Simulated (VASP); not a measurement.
# KCl (P1) in VASP: further runs

KCl is run at these levels: PBE; tasks: single point.

Program: VASP 6.6.1. These are calculated values, not measurements. Logs are shortened: lines on timing, memory, paths and dates and some standing lists are left out, and cuts for length are marked.

## 1. The cell of the first run

The typed cell holds 16 atoms: a = 7.542 Å, b = 7.542 Å, c = 7.542 Å, α = 90.00°, β = 90.00°, γ = 90.00°.

## 2. Single point, PBE

File INCAR:

```
SYSTEM = KCl
PREC     = Accurate       ! precision mode
ENCUT    = 520            ! plane-wave cutoff, eV
EDIFF    = 1E-6           ! SCF threshold, eV
ISMEAR   = -1             ! smearing method
SIGMA    = 0.026          ! smearing width, eV
LREAL    = Auto         
LASPH    = .True.         ! aspherical terms in the spheres
NELM     = 60             ! most SCF steps
ALGO     = Normal         ! electronic algorithm
ISIF     = 2              ! what is computed and relaxed
LWAVE    = .False.        ! write WAVECAR
LCHARG   = .True.         ! write CHGCAR
GGA      = PE             ! functional
LELF     = .True.         ! ELF
LVHAR    = .True.       
NBANDS   = 78             ! bands
```

File KPOINTS:

```
regular mesh
0
Gamma
  2 2 2
  0 0 0
```

File POSCAR:

```
KCl
1.0
    7.5416171863      0.0000000000      0.0000000000
    0.0000000000      7.5416171863      0.0000000000
    0.0000000000      0.0000000000      7.5416171863
K Cl
8 8
Direct
   -0.0104546542      0.0047971143     -0.0052735374
   -0.0032113802      0.0164918209      0.5019619674
    0.0041639610      0.5153026074     -0.0021342902
    0.0078053551      0.4918808405      0.5024385230
    0.4988106539     -0.0198514452     -0.0057628223
    0.4981690143     -0.0125687896      0.4986413268
    0.5188812828      0.4843275533     -0.0074420378
    0.4999462193      0.5011031330      0.5004044765
    0.2367201829      0.2560949399      0.2655130790
    0.2420734114      0.2515277497      0.7489213335
    0.2576016459      0.7507875115      0.2481795288
    0.2409526969      0.7514319356      0.7582613727
    0.7463458912      0.2454302511      0.2475276793
    0.7495037020      0.2589841080      0.7492166283
    0.7593966730      0.7357903302      0.2570949907
    0.7518429880      0.7703761483      0.7442186286
```

Potentials or basis: VASP PAW PBE potentials, release 64 (K_sv, Cl).

Started as:

```bash
$ cat potpaw_PBE.64/K_sv/POTCAR potpaw_PBE.64/Cl/POTCAR > POTCAR
$ mpirun -np 1 vasp_std > vasp.out
```

OUTCAR:

```text
SYSTEM = KCl
   PREC = Accurate
   ENCUT = 520
   EDIFF = 1E-6
   ISMEAR = -1
   LREAL = Auto
   LASPH = .True.
   NELM = 60
   ISIF = 2
   GGA = PE

 ion  position               nearest neighbor table
   1  0.990  0.005  0.995-  16 3.15  13 3.21  14 3.22  12 3.23   3 3.69   5 3.71   2 3.72
   2  0.997  0.016  0.502-   9 3.12  10 3.17  16 3.19  13 3.20  14 3.21   4 3.59   1 3.72   6 3.77
                             6 3.79
   3  0.004  0.515  0.998-  12 3.10  15 3.16  11 3.22   7 3.67   1 3.69   4 3.74   4 3.81
   4  0.008  0.492  0.502-   9 3.06  10 3.14  15 3.21  14 3.22   2 3.59   8 3.71   3 3.74   3 3.81

   5  0.499  0.980  0.994-  16 3.11  12 3.15  11 3.16   1 3.71   6 3.74   7 3.74   6 3.80   7 3.81

   6  0.498  0.987  0.499-  16 3.13  11 3.17   8 3.67   5 3.74   2 3.77   2 3.79   5 3.80
   7  0.519  0.484  0.993-  14 3.05  13 3.14   3 3.67   8 3.72   5 3.74   5 3.81
   8  0.500  0.501  0.500-  15 3.21  14 3.22   6 3.67   4 3.71   7 3.72
   9  0.237  0.256  0.266-   4 3.06   2 3.12
  10  0.242  0.252  0.749-   4 3.14   2 3.17
  11  0.258  0.751  0.248-   5 3.16   6 3.17   3 3.22
  12  0.241  0.751  0.758-   3 3.10   5 3.15   1 3.23
  13  0.746  0.245  0.248-   7 3.14   2 3.20   1 3.21
  14  0.750  0.259  0.749-   7 3.05   2 3.21   4 3.22   1 3.22   8 3.22
  15  0.759  0.736  0.257-   3 3.16   4 3.21   8 3.21
  16  0.752  0.770  0.744-   5 3.11   6 3.13   1 3.15   2 3.19

  LATTYP: Found a simple cubic cell.
 ALAT       =     7.5416171863

  Lattice vectors:

 A1 = (   7.5416171863,   0.0000000000,   0.0000000000)
 A2 = (   0.0000000000,   7.5416171863,   0.0000000000)
 A3 = (   0.0000000000,   0.0000000000,   7.5416171863)

Analysis of symmetry for initial positions (statically):
=====================================================================
 Subroutine PRICEL returns:
 Original cell was already a primitive cell.

 Routine SETGRP: Setting up the symmetry group for a
 simple cubic supercell.

 Subroutine GETGRP returns: Found  1 space group operations
 (whereof  1 operations were pure point group operations)
 out of a pool of 48 trial point group operations.

The static configuration has the point symmetry C_1 .

Analysis of symmetry for dynamics (positions and initial velocities):
=====================================================================
 Subroutine PRICEL returns:
 Original cell was already a primitive cell.

 Routine SETGRP: Setting up the symmetry group for a
 simple cubic supercell.

 Subroutine GETGRP returns: Found  1 space group operations
 (whereof  1 operations were pure point group operations)
 out of a pool of 48 trial point group operations.

The dynamic configuration has the point symmetry C_1 .

 Subroutine INISYM returns: Found  1 space group operations
 (whereof  1 operations are pure point group operations),
 and found     1 'primitive' translations

----------------------------------------------------------------------------------------

                                     Primitive cell

  volume of cell :     428.9369

  direct lattice vectors                    reciprocal lattice vectors
     7.541617186  0.000000000  0.000000000     0.132597555  0.000000000  0.000000000
     0.000000000  7.541617186  0.000000000     0.000000000  0.132597555  0.000000000
     0.000000000  0.000000000  7.541617186     0.000000000  0.000000000  0.132597555

  length of vectors
     7.541617186  7.541617186  7.541617186     0.132597555  0.132597555  0.132597555

  position of ions in fractional coordinates (direct lattice)
     0.989545346  0.004797114  0.994726463
     0.996788620  0.016491821  0.501961967
     0.004163961  0.515302607  0.997865710
     0.007805355  0.491880841  0.502438523
     0.498810654  0.980148555  0.994237178
     0.498169014  0.987431210  0.498641327
[... 8 lines left out ...]
     0.759396673  0.735790330  0.257094991
     0.751842988  0.770376148  0.744218629

  ion indices of the primitive-cell ions
   primitive index   ion index
                 1           1
                 2           2
                 3           3
                 4           4
                 5           5
                 6           6
[... 8 lines left out ...]
                15          15
                16          16

----------------------------------------------------------------------------------------

 KPOINTS: regular mesh

Automatic generation of k-mesh.
 Grid dimensions read from file:
 generate k-points for:    2    2    2

 Generating k-lattice:

  Cartesian coordinates                     Fractional coordinates (reciprocal lattice)
     0.066298778  0.000000000  0.000000000     0.500000000  0.000000000  0.000000000
     0.000000000  0.066298778  0.000000000     0.000000000  0.500000000  0.000000000
     0.000000000  0.000000000  0.066298778     0.000000000  0.000000000  0.500000000

  Length of vectors
     0.066298778  0.066298778  0.066298778

  Shift w.r.t. Gamma in fractional coordinates (k-lattice)
     0.000000000  0.000000000  0.000000000

 Subroutine IBZKPT returns following result:
 ===========================================

 Found      8 irreducible k-points:

 Following reciprocal coordinates:
            Coordinates               Weight
  0.000000  0.000000  0.000000      1.000000
  0.500000  0.000000  0.000000      1.000000
  0.000000  0.500000  0.000000      1.000000
  0.000000  0.000000  0.500000      1.000000
  0.500000  0.500000  0.000000      1.000000
  0.000000  0.500000  0.500000      1.000000
  0.500000  0.000000  0.500000      1.000000
  0.500000  0.500000  0.500000      1.000000
   k-points           NKPTS =      8   k-points in BZ     NKDIM =      8   number of bands    NBANDS=     78
   number of dos      NEDOS =    301   number of ions     NIONS =     16
   total plane-waves  NPLWV = 175616
   dimension x,y,z NGX =    56 NGY =   56 NGZ =   56
   dimension x,y,z NGXF=   112 NGYF=  112 NGZF=  112
   ions per type =               8   8
   NGX,Y,Z   is equivalent  to a cutoff of  12.34, 12.34, 12.34 a.u.
   NGXF,Y,Z  is equivalent  to a cutoff of  24.69, 24.69, 24.69 a.u.
 SYSTEM =  KCl
   PREC   = accura    normal or accurate (medium, high low for compatibility)
   ISTART =      0    job   : 0-new  1-cont  2-samecut
   ICHARG =      2    charge: 1-file 2-atom 10-const
   ISPIN  =      1    spin polarized calculation?
   LNONCOLLINEAR =      F non collinear calculations
   LSORBIT =      F    spin-orbit coupling
   LASPH  =      T    aspherical Exc in radial PAW
   ENCUT  =  520.0 eV  38.22 Ry    6.18 a.u.  14.02 14.02 14.02*2*pi/ulx,y,z
   NELM   =     60;   NELMIN=  2; NELMDL= -5     # of ELM steps
   EDIFF  = 0.1E-05   stopping-criterion for ELM
   LREAL  =      T    real-space projection
   EDIFFG = 0.1E-04   stopping-criterion for IOM
   NSW    =      0    number of steps for IOM
   IBRION =     -1    ionic relax: 0-MD 1-quasi-New 2-CG
   NFREE  =      0    steps in history (QN), initial steepest desc. (CG)
   ISIF   =      2    stress and relaxation
   ISYM   =      2    0-nonsym 1-usesym 2-fastsym
   POTIM  = 0.5000    time-step for ionic-motion
   TEBEG  =    0.0;   TEEND  =   0.0 temperature during run
   PSTRESS=    0.0 pullay stress
   NELECT =     128.0000    total number of electrons
   NUPDOWN=      -1.0000    fix difference up-down
   EMIN   =  10.00;   EMAX   =-10.00  energy-range for DOS
   EFERMI =   0.00;   METHOD = LEGACY
   ISMEAR =    -1;   SIGMA  =   0.03  broadening in eV -4-tet -1-fermi 0-gaus
   EFERMI_NEDOS =   21; number of points for ismear=-14 and -15
   IALGO  =     38    algorithm
   IMIX   =      4    mixing-type and parameters
     AMIX     =   0.40;   BMIX     =  1.00
     AMIX_MAG =   1.60;   BMIX_MAG =  1.00
  volume/ion in A,a.u.               =      26.81       180.91
  Fermi-wavevector in a.u.,A,eV,Ry     =   1.093991  2.067343 16.283669  1.196816
  Thomas-Fermi vector in A             =   2.230287
   LORBIT       =      0    0 simple, 1 ext, 2 COOP (PROOUT), +10 PAW based schemes
   GGA     = PE    functional components
   LHFCALC =     F    Hartree Fock is set to
   AEXX    =    0.0000 exact exchange contribution
   IVDW    =     0    specifies the selected vdW correction
   LEPSILON=     F    determine dielectric tensor
   LRPA    =     F    only Hartree local field effects (RPA)
 non-spin polarized calculation
  energy-cutoff  :      520.00
  volume of cell :      428.94
 maximum number of plane-waves:     11576
   NGX = 29   NGY = 29   NGZ = 29

 number of electron     128.0000007 magnetization

 Free energy of the ion-electron system (eV)
  ---------------------------------------------------
  ext. energy  EPLUGINS =         0.00000000
  ---------------------------------------------------
  free energy    TOTEN  =       -52.98046566 eV

  energy without entropy =      -52.98046566  energy(sigma->0) =      -52.98046566

 E-fermi :   0.1588     XC(G=0):  -8.2999

 val. band max:       -0.5358488116   @ k =   0.0000   0.0000   0.0000
 cond. band min:       4.4620954790   @ k =   0.0000   0.0000   0.0000
 fundamental gap:      4.9979442906
 Fermi energy:         0.1587619779

 k-point     1 :       0.0000    0.0000    0.0000
  band No.  band energies     occupation
      1     -28.5911      2.00000
      2     -28.5683      2.00000
      3     -28.5348      2.00000
      4     -28.5116      2.00000
      5     -28.4878      2.00000
      6     -28.4551      2.00000
[... 68 lines left out ...]
     75       7.3633      0.00000
     76       7.3735      0.00000

 k-point     2 :       0.5000    0.0000    0.0000
  band No.  band energies     occupation
      1     -28.5898      2.00000
      2     -28.5673      2.00000
      3     -28.5339      2.00000
      4     -28.5108      2.00000
      5     -28.4891      2.00000
      6     -28.4561      2.00000
[... 466 lines left out ...]
 k-point     8 :       0.5000    0.5000    0.5000
  band No.  band energies     occupation
      1     -28.5782      2.00000
      2     -28.5744      2.00000
      3     -28.5284      2.00000
      4     -28.5209      2.00000
      5     -28.4832      2.00000
      6     -28.4591      2.00000
[... 68 lines left out ...]
     75       7.7357      0.00000
     76       7.7579      0.00000
 [bands above 76 left out]

------------------------ aborting loop because EDIFF is reached ----------------------------------------

  FORCE on cell =-STRESS in cart. coord.  units (eV):
  Direction    XX          YY          ZZ          XY          YZ          ZX
  --------------------------------------------------------------------------------------
  -------------------------------------------------------------------------------------
  Total        3.6200415      3.6537380      3.6790439     -0.1324218      0.1054963     -0.2123387
  in kB       13.5216808     13.6475450     13.7420683     -0.4946255      0.3940528     -0.7931336
  external PRESSURE =      13.6370980 kB  Pullay stress =       0.0000000 kB

 VOLUME and BASIS-vectors are now :
 -----------------------------------------------------------------------------
  energy-cutoff  :      520.00
  volume of cell :      428.94
      direct lattice vectors                 reciprocal lattice vectors
     7.541617186  0.000000000  0.000000000     0.132597555  0.000000000  0.000000000
     0.000000000  7.541617186  0.000000000     0.000000000  0.132597555  0.000000000
     0.000000000  0.000000000  7.541617186     0.000000000  0.000000000  0.132597555

 POSITION                                       TOTAL-FORCE (eV/Angst)
 -----------------------------------------------------------------------------------
      7.46277      0.03618      7.50185         0.126098      0.070598      0.136046
      7.51740      0.12437      3.78561         0.006442     -0.221907     -0.062005
      0.03140      3.88622      7.52552         0.060570     -0.148546      0.081708
      0.05887      3.70958      3.78920        -0.113018      0.229097     -0.022675
      3.76184      7.39191      7.49816        -0.067618      0.161754      0.112863
      3.75700      7.44683      3.76056        -0.052521      0.183191     -0.060894
[... 8 lines left out ...]
      5.72708      5.54905      1.93891        -0.065331      0.125556     -0.117266
      5.67011      5.80988      5.61261        -0.071773     -0.235792      0.086345
 -----------------------------------------------------------------------------------
    total drift:                               -0.010166      0.008624     -0.011450

  FREE ENERGIE OF THE ION-ELECTRON SYSTEM (eV)
  ---------------------------------------------------
  free  energy   TOTEN  =       -52.9804656559 eV

  energy  without entropy=      -52.9804656559  energy(sigma->0) =      -52.98046566
```

It took 3.8 min on 1 thread of Intel Xeon Platinum 8559C (Emerald Rapids), shared host; peak memory 0.48 GiB.

Results:

```
Free energy            : -52.9805 eV
Pressure               : 1.4 GPa
Largest force          : 0.356 eV/Å
Band gap on the k mesh : 5.00 eV
```

Forces on the atoms (eV/Å):
```
K    0.126  0.071  0.136
K    0.006 -0.222 -0.062
K    0.061 -0.149  0.082
K   -0.113  0.229 -0.023
K   -0.068  0.162  0.113
K   -0.053  0.183 -0.061
K   -0.239  0.102  0.140
K   -0.005 -0.052 -0.048
Cl   0.211 -0.086 -0.273
Cl   0.177 -0.039  0.174
Cl  -0.003  0.019  0.047
Cl   0.150 -0.015 -0.151
Cl  -0.087 -0.085  0.003
Cl  -0.027 -0.008 -0.045
Cl  -0.065  0.126 -0.117
Cl  -0.072 -0.236  0.086
```

Stress tensor (GPa, compression positive):
```
 1.35 -0.05 -0.08
-0.05  1.36  0.04
-0.08  0.04  1.37
```

Caveat: the atoms stand as in a frame of molecular dynamics.

## 3. Single point, PBE

File INCAR:

```
SYSTEM = KCl
ALGO = Normal
EDIFF = 1E-7
ENCUT = 520
GGA = PE
ISIF = 2
ISMEAR = -1
LASPH = .TRUE.
LCHARG = .FALSE.
LREAL = Auto
LWAVE = .FALSE.
NBANDS = 78
NELM = 100
PREC = Accurate
SIGMA = 0.026
```

File KPOINTS:

```
k-points
0
G
  2 2 2
  0 0 0
```

File POSCAR:

```
KCl
1.0
    7.5416171863      0.0000000000      0.0000000000
    0.0000000000      7.5416171863      0.0000000000
    0.0000000000      0.0000000000      7.5416171863
K Cl
8 8
Direct
   -0.0141676510      0.0072835837     -0.0066594470
   -0.0044551453      0.0222269304      0.5023486218
    0.0063056767      0.5209935619     -0.0025005247
    0.0104793174      0.4898133794      0.5033256006
    0.4978551559     -0.0273596491     -0.0074917619
    0.4970675264     -0.0168865638      0.4976785360
    0.5255093042      0.4781935904     -0.0097525502
    0.4998864178      0.5012310896      0.5002618015
    0.2324643318      0.2581198372      0.2702785026
    0.2399049110      0.2519140064      0.7496666644
    0.2608585071      0.7512797136      0.2477199457
    0.2381140484      0.7519314306      0.7607772787
    0.7441484845      0.2428721791      0.2464601363
    0.7490502183      0.2628343432      0.7485842705
    0.7629761440      0.7305536550      0.2592990272
    0.7521008903      0.7775209024      0.7423492683
```

Potentials or basis: VASP PAW PBE potentials, release 64 (K_sv, Cl).

Started as:

```bash
$ cat potpaw_PBE.64/K_sv/POTCAR potpaw_PBE.64/Cl/POTCAR > POTCAR
$ mpirun -np 1 vasp_std > vasp.out
```

Wall time 4.2 min (1 thread of Intel Xeon Platinum 8559C (Emerald Rapids), shared host); peak memory 0.48 GiB.

It converged, with:

- Free energy: -52.8550 eV
- Pressure: 1.6 GPa
- Largest force: 0.479 eV/Å
- Band gap on the k mesh: 4.99 eV

Forces in eV/Å, atoms in the order of the input:
```
K    0.167  0.087  0.170
K    0.011 -0.293 -0.074
K    0.056 -0.207  0.116
K   -0.170  0.320 -0.005
K   -0.071  0.224  0.152
K   -0.074  0.241 -0.083
K   -0.336  0.166  0.208
K   -0.006 -0.069 -0.059
Cl   0.284 -0.115 -0.368
Cl   0.230 -0.049  0.220
Cl  -0.025  0.008  0.065
Cl   0.193 -0.009 -0.220
Cl  -0.104 -0.111  0.016
Cl   0.009 -0.039 -0.094
Cl  -0.090  0.169 -0.148
Cl  -0.074 -0.323  0.105
```

Stress tensor (GPa, compression positive):
```
 1.55 -0.09 -0.15
-0.09  1.56  0.07
-0.15  0.07  1.59
```

Levels at points of the mesh, in eV from the valence-band top:
```csv
k point,band 62,band 63,band 64,band 65,band 66,band 67
"(0.00, 0.00, 0.00)",-0.04,-0.01,0.00,4.99,6.21,6.23
"(0.50, 0.00, 0.00)",-0.16,-0.09,-0.06,6.17,6.28,6.95
"(0.00, 0.50, 0.00)",-0.13,-0.11,-0.07,6.22,6.23,6.96
"(0.00, 0.00, 0.50)",-0.18,-0.08,-0.06,6.18,6.26,6.97
"(0.50, 0.50, 0.00)",-0.27,-0.17,-0.11,6.75,6.78,6.91
"(0.00, 0.50, 0.50)",-0.27,-0.14,-0.11,6.77,6.81,6.88
"(0.50, 0.00, 0.50)",-0.22,-0.17,-0.09,6.68,6.82,6.88
"(0.50, 0.50, 0.50)",-0.73,-0.69,-0.65,7.47,7.57,7.67
```

Caveat: the atoms stand as in a frame of molecular dynamics. A hybrid or GW would open this gap; PBE tends to underestimate it.
